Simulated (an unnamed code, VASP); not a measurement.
## Two plane-wave programs on In2TeH2

```
In Te H
1.0
     1.65649   -8.51965    0.00000
     1.65649    8.51965    0.00000
     0.00000    0.00000    3.31374
In Te H
2 1 2
Direct
  0.34224 0.65776 0.50000
  0.65776 0.34224 0.50000
  0.00000 0.00000 0.00000
  0.19074 0.80926 0.00000
  0.80926 0.19074 0.00000
```

Change from the starting cell: species swapped into the Lu2InNi2 type (Cmmm, No. 65).

Alike in both runs: functional PBE; k mesh 4 × 4 × 6; occupations gaussian, width 0.1 eV; no spin polarisation.

The unnamed code relaxed the structure, and its values are those at the end. VASP's run is a single point on that final structure, the one shown.

```csv
,VASP,unnamed code
version,VASP 6.6.1,unnamed code
potentials or method,"VASP PAW PBE potentials, release 64 (In_d, Te, H)","scalar-relativistic, plane waves, PAW"
plane-wave cutoff (eV),520,420
valence electrons in the cell,34,44
```

```csv
,VASP,unnamed code,unnamed code less VASP
gap on the k mesh at the Fermi level (eV),none,none,-
pressure (GPa),0.0,0.1,+0.06
```

A gap of «none» marks a metal or a gap that the smearing closes. VASP's potentials hold 34 valence electrons a cell and the unnamed code's 44, so a difference there can come from the potentials and not from the codes.

The k mesh is coarse, so the values compare programs but aren't converged. Spin-orbit coupling is off throughout.

Cost of the runs:

|  | unnamed code | VASP |
| --- | --- | --- |
| wall time | 76 s | not given |
| run on | 1 thread | 1 core |
| processor | Arm Neoverse V2 | Intel Xeon 6975P-C (Granite Rapids) |
| launch command | `dft run input.yaml --threads 1 --pin off --max-ram 2560MiB --backend cpu --events-out ev --progress --plain --runs-dir out` | `mpirun -np 1 vasp_std > vasp.out` |

Each run was timed once on a host shared with other jobs, which can slow it. The unnamed code's time covers its whole relaxation, of 17 steps. The unnamed code was a development build.
